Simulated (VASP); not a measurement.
# LiFeN: single point with PBE

The system is LiFeN.

```
Fe N Li
1.0
     3.10060    0.00000    0.00000
    -1.55030    2.68520    0.00000
     0.00000    0.00000    4.14534
Fe N Li
1 1 1
Direct
  0.33333 0.66667 0.50000
  0.00000 0.00000 0.50000
  0.00000 0.00000 0.00000
```

- Program: VASP 6.6.1
- Task: single point
- Functional: PBE
- Potentials or basis: VASP PAW PBE potentials, release 64 (Fe, N, Li_sv)
- Cutoff: 520 eV
- k mesh: 10 × 10 × 7
- Occupations: fermi-dirac, width 0.05 eV
- Spin: no spin polarisation

```json
{
  "Band gap on the k mesh": "zero (band 8 reaches 4.02 eV, above the bottom of band 9 at 3.70 eV)"
}
```

Levels at points of the mesh, in eV from the Fermi level:
| k point | band 6 | band 7 | band 8 | band 9 | band 10 | band 11 |
| --- | --- | --- | --- | --- | --- | --- |
| (0.00, 0.00, 0.00) | -2.68 | -0.78 | -0.78 | 2.26 | 3.74 | 3.74 |
| (0.50, 0.00, 0.00) | -1.74 | -1.11 | -1.00 | 0.29 | 0.73 | 4.25 |

It took 33 s on 1 thread of Intel Xeon 8259CL (shared host), peak memory 0.17 GiB.

Caveat: the run has no spin polarisation. Spin polarisation is off, so any magnetic state and its effect on volume and gap are missing.
